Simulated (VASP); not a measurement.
# TePb (Fm-3m) in VASP: single point with PBEsol

Aim: the single point of TePb with PBEsol.

Everything below comes from runs of VASP 6.6.1. Logs are shortened: lines on timing, memory, paths and dates and some standing lists are left out, and cuts for length are marked.

## Step 1: The cell of the first run

Symmetry: Fm-3m, No. 225, cubic system. The conventional cell has a = 6.462 Å, b = 6.462 Å, c = 6.462 Å, α = 90.00°, β = 90.00°, γ = 90.00°. Te (site symmetry m-3m) has 6 Pb at 3.23 Å within 4.3 Å. Within 4.3 Å of Pb (site symmetry m-3m) lie 6 Te at 3.23 Å.

## Step 2: Single point, PBEsol

Contents of INCAR:

```
PREC = Accurate ; ENCUT = 500
EDIFF = 1E-6 ; ISMEAR = 0
SIGMA = 0.01 ; LREAL = F
LASPH = T ; NELM = 120
ALGO = Normal ; ISIF = 2
LWAVE = F ; LCHARG = F
GGA = PS ; NBANDS = 17
GGA_COMPAT = F
```

Contents of KPOINTS:

```
regular mesh
0
Gamma
  4 4 4
```

Contents of POSCAR:

```
TePb
1.0
    0.0000000000      3.2310000000      3.2310000000
    3.2310000000      0.0000000000      3.2310000000
    3.2310000000      3.2310000000      0.0000000000
Te Pb
1 1
Direct
    0.5000000000      0.5000000000      0.5000000000
    0.0000000000      0.0000000000      0.0000000000
```

Potentials or basis: VASP PAW PBE potentials, release 64 (Te, Pb_d).

Started as:

```console
$ cat potpaw_PBE.64/Te/POTCAR potpaw_PBE.64/Pb_d/POTCAR > POTCAR
$ mpirun -np 1 vasp_std > vasp.out
```

OUTCAR:

```text
PREC = Accurate
   ENCUT = 500
   EDIFF = 1E-6
   ISMEAR = 0
   LREAL = F
   LASPH = T
   NELM = 120
   ISIF = 2
   GGA = PS

 ion  position               nearest neighbor table
   1  0.500  0.500  0.500-   2 3.23   2 3.23   2 3.23   2 3.23   2 3.23   2 3.23
   2  0.000  0.000  0.000-   1 3.23   1 3.23   1 3.23   1 3.23   1 3.23   1 3.23

  LATTYP: Found a face centered cubic cell.
 ALAT       =     6.4620000000

  Lattice vectors:

 A1 = (   0.0000000000,   3.2310000000,   3.2310000000)
 A2 = (   3.2310000000,   0.0000000000,   3.2310000000)
 A3 = (   3.2310000000,   3.2310000000,   0.0000000000)

Analysis of symmetry for initial positions (statically):
=====================================================================
 Subroutine PRICEL returns:
 Original cell was already a primitive cell.

 Routine SETGRP: Setting up the symmetry group for a
 face centered cubic supercell.

 Subroutine GETGRP returns: Found 48 space group operations
 (whereof 48 operations were pure point group operations)
 out of a pool of 48 trial point group operations.

The static configuration has the point symmetry O_h .

Analysis of symmetry for dynamics (positions and initial velocities):
=====================================================================
 Subroutine PRICEL returns:
 Original cell was already a primitive cell.

 Routine SETGRP: Setting up the symmetry group for a
 face centered cubic supercell.

 Subroutine GETGRP returns: Found 48 space group operations
 (whereof 48 operations were pure point group operations)
 out of a pool of 48 trial point group operations.

The dynamic configuration has the point symmetry O_h .

 Subroutine INISYM returns: Found 48 space group operations
 (whereof 48 operations are pure point group operations),
 and found     1 'primitive' translations

----------------------------------------------------------------------------------------

                                     Primitive cell

  volume of cell :      67.4592

  direct lattice vectors                    reciprocal lattice vectors
     0.000000000  3.231000000  3.231000000    -0.154750851  0.154750851  0.154750851
     3.231000000  0.000000000  3.231000000     0.154750851 -0.154750851  0.154750851
     3.231000000  3.231000000  0.000000000     0.154750851  0.154750851 -0.154750851

  length of vectors
     4.569324020  4.569324020  4.569324020     0.268036337  0.268036337  0.268036337

  position of ions in fractional coordinates (direct lattice)
     0.500000000  0.500000000  0.500000000
     0.000000000  0.000000000  0.000000000

  ion indices of the primitive-cell ions
   primitive index   ion index
                 1           1
                 2           2

----------------------------------------------------------------------------------------

 KPOINTS: regular mesh

Automatic generation of k-mesh.
 Grid dimensions read from file:
 generate k-points for:    4    4    4

 Generating k-lattice:

  Cartesian coordinates                     Fractional coordinates (reciprocal lattice)
    -0.038687713  0.038687713  0.038687713     0.250000000  0.000000000  0.000000000
     0.038687713 -0.038687713  0.038687713     0.000000000  0.250000000  0.000000000
     0.038687713  0.038687713 -0.038687713     0.000000000  0.000000000  0.250000000

  Length of vectors
     0.067009084  0.067009084  0.067009084

  Shift w.r.t. Gamma in fractional coordinates (k-lattice)
     0.000000000  0.000000000  0.000000000

 Subroutine IBZKPT returns following result:
 ===========================================

 Found      8 irreducible k-points:

 Following reciprocal coordinates:
            Coordinates               Weight
  0.000000  0.000000  0.000000      1.000000
  0.250000  0.000000  0.000000      8.000000
  0.500000  0.000000  0.000000      4.000000
  0.250000  0.250000  0.000000      6.000000
  0.500000  0.250000  0.000000     24.000000
 -0.250000  0.250000  0.000000     12.000000
  0.500000  0.500000  0.000000      3.000000
 -0.250000  0.500000  0.250000      6.000000
   k-points           NKPTS =      8   k-points in BZ     NKDIM =      8   number of bands    NBANDS=     17
   number of dos      NEDOS =    301   number of ions     NIONS =      2
   total plane-waves  NPLWV =  46656
   dimension x,y,z NGX =    36 NGY =   36 NGZ =   36
   dimension x,y,z NGXF=    72 NGYF=   72 NGZF=   72
   ions per type =               1   1
   NGX,Y,Z   is equivalent  to a cutoff of  13.10, 13.10, 13.10 a.u.
   NGXF,Y,Z  is equivalent  to a cutoff of  26.20, 26.20, 26.20 a.u.
 SYSTEM =  unknown system
   PREC   = accura    normal or accurate (medium, high low for compatibility)
   ISTART =      0    job   : 0-new  1-cont  2-samecut
   ICHARG =      2    charge: 1-file 2-atom 10-const
   ISPIN  =      1    spin polarized calculation?
   LNONCOLLINEAR =      F non collinear calculations
   LSORBIT =      F    spin-orbit coupling
   LASPH  =      T    aspherical Exc in radial PAW
   ENCUT  =  500.0 eV  36.75 Ry    6.06 a.u.   8.33  8.33  8.33*2*pi/ulx,y,z
   NELM   =    120;   NELMIN=  2; NELMDL= -5     # of ELM steps
   EDIFF  = 0.1E-05   stopping-criterion for ELM
   LREAL  =      F    real-space projection
   EDIFFG = 0.1E-04   stopping-criterion for IOM
   NSW    =      0    number of steps for IOM
   IBRION =     -1    ionic relax: 0-MD 1-quasi-New 2-CG
   NFREE  =      0    steps in history (QN), initial steepest desc. (CG)
   ISIF   =      2    stress and relaxation
   ISYM   =      2    0-nonsym 1-usesym 2-fastsym
   POTIM  = 0.5000    time-step for ionic-motion
   TEBEG  =    0.0;   TEEND  =   0.0 temperature during run
   PSTRESS=    0.0 pullay stress
   NELECT =      20.0000    total number of electrons
   NUPDOWN=      -1.0000    fix difference up-down
   EMIN   =  10.00;   EMAX   =-10.00  energy-range for DOS
   EFERMI =   0.00;   METHOD = LEGACY
   ISMEAR =     0;   SIGMA  =   0.01  broadening in eV -4-tet -1-fermi 0-gaus
   EFERMI_NEDOS =   21; number of points for ismear=-14 and -15
   IALGO  =     38    algorithm
   IMIX   =      4    mixing-type and parameters
     AMIX     =   0.40;   BMIX     =  1.00
     AMIX_MAG =   1.60;   BMIX_MAG =  1.00
  volume/ion in A,a.u.               =      33.73       227.62
  Fermi-wavevector in a.u.,A,eV,Ry     =   1.091619  2.062861 16.213147  1.191633
  Thomas-Fermi vector in A             =   2.227868
   LORBIT       =      0    0 simple, 1 ext, 2 COOP (PROOUT), +10 PAW based schemes
   GGA     = PS    functional components
   LHFCALC =     F    Hartree Fock is set to
   AEXX    =    0.0000 exact exchange contribution
   IVDW    =     0    specifies the selected vdW correction
   LEPSILON=     F    determine dielectric tensor
   LRPA    =     F    only Hartree local field effects (RPA)
 non-spin polarized calculation
 Gauss-broadening in eV      SIGMA  =   0.01
  energy-cutoff  :      500.00
  volume of cell :       67.46
 maximum number of plane-waves:      1724
 NGX is ok and might be reduce to    36

 number of electron      20.0000003 magnetization

 Free energy of the ion-electron system (eV)
  ---------------------------------------------------
  ext. energy  EPLUGINS =         0.00000000
  ---------------------------------------------------
  free energy    TOTEN  =        -8.25181414 eV

  energy without entropy =       -8.25181414  energy(sigma->0) =       -8.25181414

 E-fermi :   5.5202     XC(G=0):  -9.4733

 val. band max:        5.4555118049   @ k =   0.5000   0.0000   0.0000
 cond. band min:       6.1238609742   @ k =   0.5000   0.0000   0.0000
 fundamental gap:      0.6683491693
 Fermi energy:         5.5201971686

 k-point     1 :       0.0000    0.0000    0.0000
  band No.  band energies     occupation
      1     -11.1765      2.00000
      2     -11.1765      2.00000
      3     -11.1652      2.00000
      4     -11.1652      2.00000
      5     -11.1652      2.00000
      6      -6.5765      2.00000
[... 9 lines left out ...]
     16      11.2161      0.00000
     17      12.6895      0.00000

 k-point     2 :       0.2500    0.0000    0.0000
  band No.  band energies     occupation
      1     -11.1836      2.00000
      2     -11.1836      2.00000
      3     -11.1640      2.00000
      4     -11.1569      2.00000
      5     -11.1569      2.00000
      6      -6.0556      2.00000
[... 9 lines left out ...]
     16      12.3127      0.00000
     17      15.6487      0.00000

 k-point     3 :       0.5000    0.0000    0.0000
  band No.  band energies     occupation
      1     -11.1916      2.00000
      2     -11.1916      2.00000
      3     -11.1630      2.00000
      4     -11.1476      2.00000
      5     -11.1476      2.00000
      6      -5.1352      2.00000
[... 9 lines left out ...]
     16      14.6975      0.00000
     17      14.6975      0.00000

 k-point     4 :       0.2500    0.2500    0.0000
  band No.  band energies     occupation
      1     -11.2029      2.00000
      2     -11.1708      2.00000
      3     -11.1704      2.00000
      4     -11.1524      2.00000
      5     -11.1524      2.00000
      6      -5.8911      2.00000
[... 9 lines left out ...]
     16      13.8592      0.00000
     17      13.8592      0.00000

 k-point     5 :       0.5000    0.2500    0.0000
  band No.  band energies     occupation
      1     -11.2148      2.00000
      2     -11.1776      2.00000
      3     -11.1655      2.00000
      4     -11.1483      2.00000
      5     -11.1440      2.00000
      6      -5.0364      2.00000
[... 9 lines left out ...]
     16      15.0998      0.00000
     17      15.8805      0.00000

 k-point     6 :      -0.2500    0.2500    0.0000
  band No.  band energies     occupation
      1     -11.1961      2.00000
      2     -11.1873      2.00000
      3     -11.1586      2.00000
      4     -11.1529      2.00000
      5     -11.1515      2.00000
      6      -5.3191      2.00000
[... 9 lines left out ...]
     16      13.9939      0.00000
     17      14.8195      0.00000

 k-point     7 :       0.5000    0.5000    0.0000
  band No.  band energies     occupation
      1     -11.2404      2.00000
      2     -11.1755      2.00000
      3     -11.1651      2.00000
      4     -11.1387      2.00000
      5     -11.1387      2.00000
      6      -4.8843      2.00000
[... 9 lines left out ...]
     16      16.3380      0.00000
     17      16.4314      0.00000

 k-point     8 :      -0.2500    0.5000    0.2500
  band No.  band energies     occupation
      1     -11.2216      2.00000
      2     -11.1782      2.00000
      3     -11.1577      2.00000
      4     -11.1577      2.00000
      5     -11.1386      2.00000
      6      -4.7252      2.00000
[... 9 lines left out ...]
     16      16.4989      0.00000
     17      16.5281      0.00000

------------------------ aborting loop because EDIFF is reached ----------------------------------------

  FORCE on cell =-STRESS in cart. coord.  units (eV):
  Direction    XX          YY          ZZ          XY          YZ          ZX
  --------------------------------------------------------------------------------------
  -------------------------------------------------------------------------------------
  Total       -0.1769686     -0.1769686     -0.1769686      0.0000000      0.0000000      0.0000000
  in kB       -4.2030626     -4.2030626     -4.2030626      0.0000000      0.0000000      0.0000000
  external PRESSURE =      -4.2030626 kB  Pullay stress =       0.0000000 kB

 VOLUME and BASIS-vectors are now :
 -----------------------------------------------------------------------------
  energy-cutoff  :      500.00
  volume of cell :       67.46
      direct lattice vectors                 reciprocal lattice vectors
     0.000000000  3.231000000  3.231000000    -0.154750851  0.154750851  0.154750851
     3.231000000  0.000000000  3.231000000     0.154750851 -0.154750851  0.154750851
     3.231000000  3.231000000  0.000000000     0.154750851  0.154750851 -0.154750851

 POSITION                                       TOTAL-FORCE (eV/Angst)
 -----------------------------------------------------------------------------------
      3.23100      3.23100      3.23100         0.000000     -0.000000      0.000000
      0.00000      0.00000      0.00000        -0.000000      0.000000     -0.000000
 -----------------------------------------------------------------------------------
    total drift:                               -0.000000      0.000000      0.000000

  FREE ENERGIE OF THE ION-ELECTRON SYSTEM (eV)
  ---------------------------------------------------
  free  energy   TOTEN  =        -8.2518141405 eV

  energy  without entropy=       -8.2518141405  energy(sigma->0) =       -8.25181414
```

Wall time 16 s (1 thread of Intel Xeon 8259CL, shared host); peak memory 0.2 GiB.

What came out:

```yaml
Free_energy: -8.2518 eV
Pressure: -0.4 GPa
Band_gap_on_the_k_mesh: 0.67 eV
```

Caveat: the k points lie up to 0.42 Å⁻¹ apart; the PAW data sets were made with another functional, which shifts forces and pressure a little; spin-orbit coupling is left out, which moves the levels of the heavy elements. A k mesh can miss the band edges.
